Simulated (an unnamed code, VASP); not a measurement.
# One calculation of Na3B, two programs

```xyz
8
Lattice="4.7473 0.0000 0.0000 -2.3736 4.1112 0.0000 0.0000 0.0000 11.0759" Properties=species:S:1:pos:R:3 pbc="T T T"
Na    0.0000    2.7408    4.8472
Na    0.0000    2.7408    0.6908
Na    2.3736    1.3704   10.3851
Na    2.3736    1.3704    6.2287
Na    0.0000    0.0000    2.7690
Na    0.0000    0.0000    8.3069
B     0.0000    0.0000    0.0000
B     0.0000    0.0000    5.5379
```

Change from the starting cell: the structure that the rattled cell fell into.

Alike in both runs: functional PBE; k mesh 12 × 12 × 4; occupations gaussian, width 0.1 eV; no spin polarisation.

The unnamed code relaxed the structure, and its values are those at the end. VASP's run is a single point on that final structure, the one shown.

|  | VASP | unnamed code |
| --- | --- | --- |
| version | VASP 6.6.1 | unnamed code |
| potentials or method | VASP PAW PBE potentials, release 64 (Na_pv, B) | scalar-relativistic, plane waves, PAW |
| plane-wave cutoff (eV) | 520 | 420 |
| valence electrons in the cell | 48 | 60 |

```csv
,VASP,unnamed code,unnamed code less VASP
gap on the k mesh at the Fermi level (eV),none,none,-
pressure (GPa),0.0,0.0,-0.01
```

A gap of «none» marks a metal or a gap that the smearing closes. VASP's potentials hold 48 valence electrons a cell and the unnamed code's 60, so a difference there can come from the potentials and not from the codes.

Time and hardware:

|  | unnamed code | VASP |
| --- | --- | --- |
| wall time | 37 s | not given |
| run on | 1 thread | 1 core |
| processor | AMD EPYC 9R14 (Zen 4) | Intel Xeon 6975P-C (Granite Rapids) |
| launch command | `dft run input.yaml --threads 1 --pin off --max-ram 2560MiB --backend cpu --events-out ev --progress --plain --runs-dir out` | `mpirun -np 1 vasp_std > vasp.out` |

Each time is that of a single run on a shared host, so it is rough. The unnamed code's time covers its whole relaxation, of 4 steps. The unnamed code was a development build. These times show the scale of the cost.
